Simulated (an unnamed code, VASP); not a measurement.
One calculation of Si7N, two programs

```
CELL_PARAMETERS angstrom
0.01867 0.08443 5.95269
7.33870 0.00188 0.02310
-3.66772 6.28626 0.07890
ATOMIC_POSITIONS crystal
Si 0.82409 0.32641 0.66673
Si 0.99961 0.66169 0.83362
Si 0.99497 0.16553 0.83296
Si 0.00586 0.18262 0.34055
Si 0.90646 0.37091 0.19341
Si 0.89885 0.81432 0.62892
Si 0.90376 0.80474 0.17215
Si 0.31515 0.67578 0.33388
Si 0.50392 0.82125 0.65240
Si 0.51797 0.33827 0.15853
Si 0.50063 0.82852 0.18204
Si 0.39899 0.17546 0.35918
Si 0.39558 0.20560 0.82595
Si 0.39184 0.61635 0.80974
N 0.50631 0.33540 0.66096
N 0.99601 0.67716 0.34898
```

Change from the starting cell: cell x1, atoms moved at random (sigma 0.05 Å) and cell strained at random (1.5 %), then relaxed without symmetry.

Alike in both runs: task relaxation of cell and atoms; functional PBE; k mesh 4 × 3 × 3; occupations gaussian, width 0.2 eV; no spin polarisation.

|  | VASP | unnamed code |
| --- | --- | --- |
| version | VASP 6.6.1 | unnamed code |
| potentials or method | VASP PAW PBE potentials, release 64 (Si, N) | scalar-relativistic, plane waves, PAW |
| plane-wave cutoff (eV) | 600 | 420 |
| valence electrons in the cell | 66 | 66 |

|  | VASP | unnamed code | unnamed code less VASP |
| --- | --- | --- | --- |
| gap on the k mesh at the Fermi level, each at its own relaxed structure (eV) | none | none | - |
| relaxed volume (Å³/atom) | 17.25 | 17.26 | +0.005 |
| relaxed length of the cell vector where the two differ most in proportion (Å) | 7.334 | 7.338 | +0.0041 |

A gap of «none» marks a metal or a gap that the smearing closes.

Cost of the runs:

- unnamed code: 47 s of wall time on 1 thread of an AMD EPYC 9R45 (Zen 5), started by `dft run input.yaml --threads 1 --pin off --max-ram 2560MiB --backend cpu --events-out ev --progress --plain --runs-dir out`.

Each run was timed once on a shared host, so it is rough. The unnamed code's time covers its whole relaxation, of 6 steps. The unnamed code was a development build. These times show the scale of the cost.
